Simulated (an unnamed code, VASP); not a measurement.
**OsAu in VASP and in the unnamed code**

```
Os Au
1.0
     3.43063    0.00000    0.00000
     0.00000    3.43063    0.00000
     0.00000    0.00000    4.81870
Os Au
2 2
Direct
  0.00000 0.00000 0.00000
  0.50000 0.50000 0.00000
  0.00000 0.50000 0.29130
  0.50000 0.00000 0.70870
```

Change from the starting cell: species swapped into the CuI type (P4/nmm, No. 129).

Alike in both runs: task relaxation of cell and atoms; functional PBE; k mesh 6 × 6 × 4; occupations gaussian, width 0.1 eV; no spin polarisation.

```csv
,VASP,unnamed code
version,VASP 6.6.1,unnamed code
potentials or method,"VASP PAW PBE potentials, release 64 (Os, Au), cutoff 600 eV","scalar-relativistic, plane waves, PAW"
valence electrons in the cell,38,70
```

```csv
,VASP,unnamed code,unnamed code less VASP
"gap on the k mesh at the Fermi level, each at its own relaxed structure (eV)",none,none,-
relaxed volume (Å³/atom),17.50,15.83,-1.666
relaxed length of the cell vector where the two differ most in proportion (Å),5.295,4.004,-1.2906
```

A gap of «none» marks a metal or a gap that the smearing closes. One of these differences is far larger than is usual between the two programs; its cause wasn't traced. VASP's potentials hold 38 valence electrons a cell and the unnamed code's 70, so a difference there can come from the potentials and not from the codes.

Spin-orbit coupling is off throughout. Noted on VASP's run: the volume moved by over 15 %.

Run times:

- unnamed code: 57 s of wall time on 1 thread of an Intel Xeon 6975P-C (Granite Rapids), started by `dft run input.yaml --threads 1 --pin off --max-ram 2560MiB --backend cpu --events-out ev --progress --plain --runs-dir out`.

Each run was timed once on a host shared with other jobs, which can slow it. The unnamed code's time covers its whole relaxation, of 22 steps. The unnamed code was a development build. These times show the scale of the cost.
